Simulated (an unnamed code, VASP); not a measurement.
# One calculation of CdF2, two programs

INCAR

```
SYSTEM = CdF2
PREC = Accurate
ENCUT = 520
EDIFF = 1E-6
ISMEAR = 0
SIGMA = 0.05
LREAL = .False.
LASPH = .True.
NELM = 100
ALGO = Normal
ISIF = 2
LWAVE = .False.
LCHARG = .False.
GGA = PS
NBANDS = 20
```

The input KPOINTS:

```
Automatic mesh
0
Gamma
  8 8 8
  0 0 0
```

File POSCAR:

```
CdF2
1.0
    0.0000000000      2.6718824085      2.8939784274
    2.5103580312      0.0000000000      2.8939784274
    2.5103580312      2.6718824085      0.0000000000
Cd F
1 2
Direct
    0.0000000000      0.0000000000      0.0000000000
    0.2500000000      0.2500000000      0.2500000000
    0.7500000000      0.7500000000      0.7500000000
```

Input for the unnamed code:

```yaml
crystal:
  lattice:
    - [0.0, 2.6718824085, 2.8939784274]
    - [2.5103580312, 0.0, 2.8939784274]
    - [2.5103580312, 2.6718824085, 0.0]
  atoms:
    - { symbol: Cd, position: [0.0, 0.0, 0.0] }
    - { symbol: F, position: [0.25, 0.25, 0.25] }
    - { symbol: F, position: [0.75, 0.75, 0.75] }
basis:
  ecutwfc: 520.0
kpoints:
  mp_grid: { grid: [8, 8, 8] }
hamiltonian:
  xc: pbesol
scf:
  occupations: { method: gaussian, width: 0.05 }
output:
  forces: true
  stress: true
  eigenvalues: true
```

Change from the starting cell: strain +e along x and -e along y -0.0300, strain +e along z and -e/2 along x and y +0.0750.

Alike in both runs: task single point; functional PBEsol; k mesh 8 × 8 × 8; occupations gaussian, width 0.05 eV; no spin polarisation.

|  | VASP | unnamed code |
| --- | --- | --- |
| version | VASP 6.6.1 | unnamed code |
| potentials or method | VASP PAW PBE potentials, release 64 (Cd, F) | scalar-relativistic, plane waves, PAW |
| plane-wave cutoff (eV) | 520 | 520 |
| valence electrons in the cell | 26 | 34 |

VASP gave:

| Quantity | Value |
| --- | --- |
| gap on the k mesh at the Fermi level (eV) | 2.52 |
| least direct gap on the mesh (eV) | 3.09 |
| pressure (GPa) | 1.2 |
| traceless stress, the component that is largest in VASP (GPa) | -8.32 |

**Question.** What did the unnamed code give for the same quantities?

**Answer.** gap on the k mesh at the Fermi level (eV): 2.55; least direct gap on the mesh (eV): 3.13; pressure (GPa): 0.4; traceless stress, the component that is largest in VASP (GPa): -8.46.

VASP's potentials were made for PBE, not for PBEsol. VASP's potentials hold 26 valence electrons a cell and the unnamed code's 34, so a difference there can come from the potentials and not from the codes.

Run times:

|  | unnamed code | VASP |
| --- | --- | --- |
| wall time | 4.5 s | not given |
| run on | 1 thread | 1 core |
| processor | Arm Neoverse V1 | virtual AMD Turin |
| launch command | `dft run input.yaml --threads 1 --pin off --max-ram 2048MiB --backend cpu --events-out ev --progress --plain --runs-dir out` | `mpirun -np 1 vasp_std > vasp.out` |

Each time is that of a single run on a shared host, so it is rough. A run may also have computed things that aren't shown. The unnamed code was a development build. These times show the scale of the cost.
